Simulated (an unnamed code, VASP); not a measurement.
## One calculation of Mn, two programs

```
CELL_PARAMETERS angstrom
0.00000 1.75126 1.75126
1.75126 0.00000 1.75126
1.75126 1.75126 0.00000
ATOMIC_POSITIONS crystal
Mn 0.00000 0.00000 0.00000
```

Alike in both runs: functional PBE; k mesh 26 × 26 × 26; occupations gaussian, width 0.1 eV; no spin polarisation.

The unnamed code relaxed the structure, and its values are those at the end. VASP's run is a single point on that final structure, the one shown.

|  | VASP | unnamed code |
| --- | --- | --- |
| version | VASP 6.6.1 | unnamed code |
| potentials or method | VASP PAW PBE potentials, release 64 (Mn_pv), cutoff 500 eV | scalar-relativistic, plane waves, PAW |
| valence electrons in the cell | 13 | 15 |

The unnamed code gave:

```
gap on the k mesh at the Fermi level (eV) : none
pressure (GPa)                            : 0.0
```

**Question.** Estimate VASP's values.

**Answer.** gap on the k mesh at the Fermi level (eV): none; pressure (GPa): -0.3.

A gap of «none» marks a metal or a gap that the smearing closes. VASP's potentials hold 13 valence electrons a cell and the unnamed code's 15, so a difference there can come from the potentials and not from the codes.
